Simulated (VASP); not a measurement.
YAl7N8: single point with r2SCAN

The system is YAl7N8.

```
Y Al N
1.0
     3.18841   -0.02224    5.09049
     3.18841    0.02224   -5.09049
    -3.18841    5.55800   -0.02423
Y Al N
1 7 8
Direct
  0.16084 0.17951 0.34035
  0.16163 0.18152 0.83550
  0.65354 0.67493 0.32847
  0.65398 0.67387 0.83550
  0.07554 0.58968 0.16149
  0.57182 0.08595 0.16149
  0.07150 0.59980 0.67130
  0.58053 0.08759 0.66812
  0.38365 0.95123 0.33489
  0.86792 0.46378 0.33169
  0.36646 0.97175 0.83158
  0.85983 0.46512 0.83158
  0.28790 0.39458 0.15369
  0.28607 0.40687 0.69294
  0.75910 0.86579 0.15369
  0.78770 0.88003 0.66774
```

This cell differs from its parent crystal: atoms moved along the polar distortion.

```yaml
Program: VASP 6.6.1
Task: single point
Functional: r2SCAN
Potentials_or_basis: VASP PAW PBE potentials, release 64 (Y_sv, Al, N)
Cutoff: 520 eV
k_mesh: 6 × 6 × 6
Occupations: gaussian, width 0.01 eV
Spin: no spin polarisation
Dipole_correction: no
Further_INCAR_settings: LREAL = Auto; ALGO = Normal; EDIFF = 1e-07; NBANDS = 50
```

```json
{
  "Pressure": "2.2 GPa",
  "Largest force": "2.926 eV/Å",
  "Band gap on the k mesh": "3.66 eV (least direct gap 3.70 eV)"
}
```

Forces on the atoms (eV/Å):
```
Y    0.000  0.047  1.698
Al   0.034  0.043  1.169
Al   0.000 -0.031  0.624
Al  -0.034  0.043  1.169
Al  -0.046 -0.077  1.435
Al   0.046 -0.077  1.435
Al   0.000  0.033  1.325
Al   0.000  0.077  1.356
N    0.000  0.027 -0.524
N    0.000  0.063 -0.680
N   -0.044  0.014 -1.228
N    0.044  0.014 -1.228
N    1.912 -1.119 -1.751
N    0.000  2.150 -1.984
N   -1.912 -1.119 -1.751
N    0.000 -0.089 -1.066
```

Stress tensor (GPa, compression positive):
```
 8.05  0.00  0.00
 0.00  7.67  0.36
 0.00  0.36 -9.02
```

Levels at points of the mesh, in eV from the valence-band top:
```csv
k point,band 32,band 33,band 34,band 35,band 36,band 37,band 38,band 39,band 40,band 41
"(0.00, 0.00, 0.00)",-1.11,-1.09,-0.57,-0.24,-0.04,3.66,4.98,5.26,5.27,5.35
"(0.50, 0.00, 0.00)",-1.05,-0.97,-0.68,-0.56,-0.01,5.29,5.60,5.70,6.01,6.35
"(0.00, 0.50, 0.00)",-1.08,-0.91,-0.76,-0.33,0.00,5.23,5.48,5.71,5.99,6.50
"(0.50, 0.50, 0.00)",-1.42,-1.36,-1.09,-0.55,-0.19,5.11,5.24,5.33,5.49,5.59
"(0.00, 0.00, 0.50)",-0.99,-0.62,-0.45,-0.18,-0.17,5.37,5.64,5.69,5.76,6.43
"(0.50, 0.50, 0.50)",-1.72,-1.58,-0.64,-0.42,-0.15,5.29,5.30,5.78,6.26,6.44
```

It took 38 min on 1 thread of Intel(R) Xeon(R) 6975P-C (Granite Rapids) (shared host), peak memory 0.61 GiB.

Caveat: the cell differs from its parent crystal (atoms moved along the polar distortion); the stress differs along the axes, from -9 to 8 GPa; the PAW data sets were made with another functional, which shifts forces and pressure a little. A k mesh can miss the band edges.
